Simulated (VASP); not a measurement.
Input of a VASP 6.6.1 run:

File INCAR:

```
  PREC = Accurate
  ENCUT = 600
  EDIFF = 1E-6
  ISMEAR = 0
  SIGMA = 0.1
  LREAL = False
  LASPH = True
  NELM = 200
  ALGO = Normal
  ISIF = 2
  LWAVE = False
  LCHARG = False
  GGA = PE
  NBANDS = 28
  GGA_COMPAT = False
  LMAXMIX = 6
```

Contents of KPOINTS:

```
Automatic mesh
0
Gamma
  4 4 4
```

POSCAR

```
Sm3O
1.0
   -2.7533554414      2.7533554414      3.1877154530
    2.7533554414     -2.7533554414      3.1877154530
    2.7533554414      2.7533554414     -3.1877154530
Sm O
3 1
Direct
    0.5000000000      0.0000000000      0.5000000000
    0.0000000000      0.5000000000      0.5000000000
    0.0000000000      0.0000000000      0.0000000000
    0.5000000000      0.5000000000      0.0000000000
```

Potentials or basis: VASP PAW PBE potentials, release 64 (Sm_3, O), 4f in core.

Command:

```console
$ cat potpaw_PBE.64/Sm_3/POTCAR potpaw_PBE.64/O/POTCAR > POTCAR
$ mpirun -np 1 vasp_std > vasp.out
```

Q: Estimate the band gap on the k mesh.

A: Zero (an odd number of electrons rules out a gap without spin polarisation).

Q: Estimate the pressure.

A: 0.6 GPa.

Stress tensor (GPa, compression positive):
```
 0.89  0.00  0.00
 0.00  0.89  0.00
 0.00  0.00 -0.06
```

Caveat: the k points lie up to 0.38 Å⁻¹ apart, too coarse for converged energies and pressures of a metal; spin-orbit coupling is left out, which moves the levels of the heavy elements; the 4f electrons are frozen in the core, so they carry no moment and show no levels; an odd number of electrons without spin polarisation forces a metal; a magnetic or distorted state may lie lower; the run has no spin polarisation. With open d or f shells a metallic result of PBE can be an artefact of self-interaction; +U or a hybrid may open a gap.

Time and hardware: the PBE single point behind this (4 atoms in its input) took 24 s on one MPI rank of Intel Xeon Platinum 8488C (Sapphire Rapids). The host was shared with other jobs, which can slow a run.
